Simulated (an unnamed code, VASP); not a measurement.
## Nb: VASP beside the unnamed code

```
Nb
1.0
     5.54311   -0.36114   -0.83064
    -1.67833    4.30164   -0.26664
     0.61599   -1.97383    4.04182
Nb
5
Direct
  0.75253 0.21757 0.93503
  0.35226 0.61775 0.13535
  0.15245 0.81753 0.73519
  0.55259 0.41767 0.53561
  0.95271 0.01769 0.33547
```

Alike in both runs: functional PBE; k mesh 4 × 4 × 4; occupations gaussian, width 0.1 eV; no spin polarisation.

The unnamed code relaxed the structure, and its values are those at the end. VASP's run is a single point on that final structure, the one shown.

```csv
,VASP,unnamed code
version,VASP 6.6.1,unnamed code
potentials or method,"VASP PAW PBE potentials, release 64 (Nb_sv)","scalar-relativistic, plane waves, PAW"
plane-wave cutoff (eV),520,420
valence electrons in the cell,65,65
```

The unnamed code gave:

| Property | Result |
| --- | --- |
| gap on the k mesh at the Fermi level (eV) | none |
| pressure (GPa) | -0.1 |
| rms of the force components (eV/Å) | 0.008 |

Question: What did VASP give for the same quantities?

Answer: gap on the k mesh at the Fermi level (eV): none; pressure (GPa): -0.4; rms of the force components (eV/Å): 0.007.

A gap of «none» marks a metal or a gap that the smearing closes.

The k mesh is coarse, so the values compare programs but aren't converged.
